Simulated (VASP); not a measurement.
# SiO2 (P3_121) in VASP: single point with LDA

Aim: the single point of SiO2 with LDA.

Program: VASP 6.6.1. These are calculated values, not measurements. Logs are shortened: lines on timing, memory, paths and dates and some standing lists are left out, and cuts for length are marked.

**1. The cell of the first run**

It takes space group P3_121 (No. 152, trigonal). Conventional cell: a = 5.010 Å, b = 5.010 Å, c = 5.470 Å, α = 90.00°, β = 90.00°, γ = 120.00°. Si (site symmetry 2) has 4 O at 1.61 Å within 2.1 Å. Within 2.1 Å of O (site symmetry 1) lie 2 Si at 1.61 Å.

**2. Single point, LDA**

Input file INCAR:

```
SYSTEM = SiO2
ALGO = Normal
EDIFF = 1E-6
ENCUT = 600
GGA_COMPAT = .FALSE.
ISIF = 2
ISMEAR = 0
LASPH = .TRUE.
LCHARG = .FALSE.
LREAL = .FALSE.
LWAVE = .FALSE.
NBANDS = 34
NELM = 120
PREC = Accurate
SIGMA = 0.02
```

Input file KPOINTS:

```
k-points
0
G
  6 6 4
  0 0 0
```

Input file POSCAR:

```
SiO2
1.0
    5.0099999983      0.0000000000      0.0000000000
   -2.5049999991      4.3387872715      0.0000000000
    0.0000000000      0.0000000000      5.4700000000
Si O
3 6
Direct
    0.5204765686      0.0000000000      0.3333333333
    0.0000000000      0.5204765686      0.6666666667
    0.4795234314      0.4795234314      0.0000000000
    0.4167387516      0.1666319821      0.1330855265
    0.8333680179      0.2501067695      0.4664188598
    0.7498932305      0.5832612484      0.7997521931
    0.1666319821      0.4167387516      0.8669144735
    0.2501067695      0.8333680179      0.5335811402
    0.5832612484      0.7498932305      0.2002478069
```

Potentials or basis: VASP PAW LDA potentials, release 64 (Si, O).

The run is started by

```console
cat potpaw_LDA.64/Si/POTCAR potpaw_LDA.64/O/POTCAR > POTCAR
mpirun -np 1 vasp_std > vasp.out
```

OUTCAR:

```text
SYSTEM = SiO2
   EDIFF = 1E-6
   ENCUT = 600
   ISIF = 2
   ISMEAR = 0
   LASPH = .TRUE.
   LREAL = .FALSE.
   NELM = 120
   PREC = Accurate

 ion  position               nearest neighbor table
   1  0.520  0.000  0.333-   9 1.61   5 1.61   4 1.61   8 1.61   3 3.10   3 3.10   2 3.10   2 3.10

   2  0.000  0.520  0.667-   6 1.61   8 1.61   7 1.61   5 1.61   3 3.10   3 3.10   1 3.10   1 3.10

   3  0.480  0.480  0.000-   4 1.61   7 1.61   9 1.61   6 1.61   1 3.10   1 3.10   2 3.10   2 3.10

   4  0.417  0.167  0.133-   3 1.61   1 1.61
   5  0.833  0.250  0.466-   1 1.61   2 1.61
   6  0.750  0.583  0.800-   2 1.61   3 1.61
   7  0.167  0.417  0.867-   3 1.61   2 1.61
   8  0.250  0.833  0.534-   2 1.61   1 1.61
   9  0.583  0.750  0.200-   1 1.61   3 1.61

  LATTYP: Found a hexagonal cell.
 ALAT       =     5.0099999983
 C/A-ratio  =     1.0918163676

  Lattice vectors:

 A1 = (   5.0099999983,   0.0000000000,   0.0000000000)
 A2 = (  -2.5049999991,   4.3387872715,   0.0000000000)
 A3 = (   0.0000000000,   0.0000000000,   5.4700000000)

Analysis of symmetry for initial positions (statically):
=====================================================================
 Subroutine PRICEL returns:
 Original cell was already a primitive cell.

 Routine SETGRP: Setting up the symmetry group for a
 hexagonal supercell.

 Subroutine GETGRP returns: Found  6 space group operations
 (whereof  2 operations were pure point group operations)
 out of a pool of 24 trial point group operations.

The static configuration has the point symmetry C_2 .
 The point group associated with its full space group is D_3 .

Analysis of symmetry for dynamics (positions and initial velocities):
=====================================================================
 Subroutine PRICEL returns:
 Original cell was already a primitive cell.

 Routine SETGRP: Setting up the symmetry group for a
 hexagonal supercell.

 Subroutine GETGRP returns: Found  6 space group operations
 (whereof  2 operations were pure point group operations)
 out of a pool of 24 trial point group operations.

The dynamic configuration has the point symmetry C_2 .
 The point group associated with its full space group is D_3 .

[... 112 lines left out ...]
   LREAL  =      F    real-space projection
   EDIFFG = 0.1E-04   stopping-criterion for IOM
   NSW    =      0    number of steps for IOM
   IBRION =     -1    ionic relax: 0-MD 1-quasi-New 2-CG
   NFREE  =      0    steps in history (QN), initial steepest desc. (CG)
   ISIF   =      2    stress and relaxation
   ISYM   =      2    0-nonsym 1-usesym 2-fastsym
   POTIM  = 0.5000    time-step for ionic-motion
   TEBEG  =    0.0;   TEEND  =   0.0 temperature during run
   PSTRESS=    0.0 pullay stress
   NELECT =      48.0000    total number of electrons
   NUPDOWN=      -1.0000    fix difference up-down
   EMIN   =  10.00;   EMAX   =-10.00  energy-range for DOS
   EFERMI =   0.00;   METHOD = LEGACY
   ISMEAR =     0;   SIGMA  =   0.02  broadening in eV -4-tet -1-fermi 0-gaus
   EFERMI_NEDOS =   21; number of points for ismear=-14 and -15
   IALGO  =     38    algorithm
   IMIX   =      4    mixing-type and parameters
     AMIX     =   0.40;   BMIX     =  1.00
     AMIX_MAG =   1.60;   BMIX_MAG =  1.00
  volume/ion in A,a.u.               =      13.21        89.16
  Fermi-wavevector in a.u.,A,eV,Ry     =   1.209922  2.286421 19.917728  1.463912
  Thomas-Fermi vector in A             =   2.345485
   LORBIT       =      0    0 simple, 1 ext, 2 COOP (PROOUT), +10 PAW based schemes
   GGA     = CA    functional components
   LHFCALC =     F    Hartree Fock is set to
   AEXX    =    0.0000 exact exchange contribution
   IVDW    =     0    specifies the selected vdW correction
   LEPSILON=     F    determine dielectric tensor
   LRPA    =     F    only Hartree local field effects (RPA)
 non-spin polarized calculation
 Gauss-broadening in eV      SIGMA  =   0.02
  energy-cutoff  :      600.00
  volume of cell :      118.90
 maximum number of plane-waves:      3984
   NGX = 21   NGY = 21   NGZ = 21

 number of electron      47.9999998 magnetization

 Free energy of the ion-electron system (eV)
  ---------------------------------------------------
  ext. energy  EPLUGINS =         0.00000000
  ---------------------------------------------------
  free energy    TOTEN  =       -77.89102285 eV

  energy without entropy =      -77.89102285  energy(sigma->0) =      -77.89102285

 E-fermi :   0.5727     XC(G=0):  -9.5133

 val. band max:        0.4658255303   @ k =   0.5000   0.0000   0.0000
 cond. band min:       6.0520979710   @ k =   0.0000   0.0000   0.0000
 fundamental gap:      5.5862724407
 Fermi energy:         0.5726679024

 k-point     1 :       0.0000    0.0000    0.0000
  band No.  band energies     occupation
      1     -18.6760      2.00000
      2     -17.1430      2.00000
      3     -17.1430      2.00000
      4     -16.5251      2.00000
      5     -16.4572      2.00000
      6     -16.4572      2.00000
[... 877 lines left out ...]
     33      11.7177      0.00000
     34      11.7261      0.00000

------------------------ aborting loop because EDIFF is reached ----------------------------------------

  FORCE on cell =-STRESS in cart. coord.  units (eV):
  Direction    XX          YY          ZZ          XY          YZ          ZX
  --------------------------------------------------------------------------------------
  -------------------------------------------------------------------------------------
  Total       -1.4780258     -1.4780258     -1.2290344     -0.0000000      0.0000000      0.0000000
  in kB      -19.9158656    -19.9158656    -16.5607960     -0.0000000      0.0000000      0.0000000
  external PRESSURE =     -18.7975091 kB  Pullay stress =       0.0000000 kB

 VOLUME and BASIS-vectors are now :
 -----------------------------------------------------------------------------
  energy-cutoff  :      600.00
  volume of cell :      118.90
      direct lattice vectors                 reciprocal lattice vectors
     5.009999998  0.000000000  0.000000000     0.199600798  0.115239575  0.000000000
    -2.504999999  4.338787272  0.000000000     0.000000000  0.230479149  0.000000000
     0.000000000  0.000000000  5.470000000     0.000000000  0.000000000  0.182815356

 POSITION                                       TOTAL-FORCE (eV/Angst)
 -----------------------------------------------------------------------------------
      2.60759      0.00000      1.82333         0.013833     -0.000000      0.000000
     -1.30379      2.25824      3.64667        -0.006916      0.011980      0.000000
      1.20121      2.08055      0.00000        -0.006916     -0.011980      0.000000
      1.67045      0.72298      0.72798         0.003552     -0.005695     -0.002351
      3.54866      1.08516      2.55131         0.003156      0.005924     -0.002351
      2.29590      2.53065      4.37464        -0.006708     -0.000229     -0.002351
     -0.20910      1.80814      4.74202        -0.006708      0.000229      0.002351
     -0.83455      3.61581      2.91869         0.003552      0.005695      0.002351
      1.04366      3.25363      1.09536         0.003156     -0.005924      0.002351
 -----------------------------------------------------------------------------------
    total drift:                                0.000000      0.000001     -0.000000

  FREE ENERGIE OF THE ION-ELECTRON SYSTEM (eV)
  ---------------------------------------------------
  free  energy   TOTEN  =       -77.8910228541 eV

  energy  without entropy=      -77.8910228541  energy(sigma->0) =      -77.89102285
```

OSZICAR:

```text
N       E                     dE             d eps       ncg     rms          rms(c)
DAV:   1     0.294964170749E+03    0.29496E+03   -0.27031E+04  1632   0.146E+03
DAV:   2    -0.673493404783E+02   -0.36231E+03   -0.34967E+03  2098   0.314E+02
DAV:   3    -0.877411211524E+02   -0.20392E+02   -0.20296E+02  2096   0.781E+01
DAV:   4    -0.879793115463E+02   -0.23819E+00   -0.23794E+00  2040   0.942E+00
DAV:   5    -0.879828699955E+02   -0.35584E-02   -0.35562E-02  2078   0.114E+00    0.260E+01
DAV:   6    -0.781490439172E+02    0.98338E+01   -0.36159E+01  1876   0.317E+01    0.130E+01
DAV:   7    -0.779947768265E+02    0.15427E+00   -0.10036E+00  1984   0.488E+00    0.451E+00
DAV:   8    -0.779058682884E+02    0.88909E-01   -0.53822E-02  2036   0.163E+00    0.171E+00
DAV:   9    -0.778905653312E+02    0.15303E-01   -0.19338E-02  2088   0.985E-01    0.277E-01
DAV:  10    -0.778910841777E+02   -0.51885E-03   -0.20232E-03  1998   0.244E-01    0.969E-02
DAV:  11    -0.778910222491E+02    0.61929E-04   -0.57043E-04  2024   0.139E-01    0.154E-02
DAV:  12    -0.778910226805E+02   -0.43142E-06   -0.13249E-05  2064   0.209E-02    0.654E-03
DAV:  13    -0.778910228541E+02   -0.17364E-06   -0.32366E-06  1872   0.984E-03
   1 F= -.77891023E+02 E0= -.77891023E+02  d E =-.119487E-15
```

It took 93 s on 1 thread of Intel Xeon (Emerald Rapids), shared host; peak memory 0.25 GiB.

What came out:

```
Free energy            : -77.8910 eV
Pressure               : -1.9 GPa
Largest force          : 0.014 eV/Å
Band gap on the k mesh : 5.59 eV (least direct gap 5.97 eV)
```

Forces in eV/Å, atoms in the order of the input:
```
Si   0.014  0.000  0.000
Si  -0.007  0.012  0.000
Si  -0.007 -0.012  0.000
O    0.004 -0.006 -0.002
O    0.003  0.006 -0.002
O   -0.007  0.000 -0.002
O   -0.007  0.000  0.002
O    0.004  0.006  0.002
O    0.003 -0.006  0.002
```
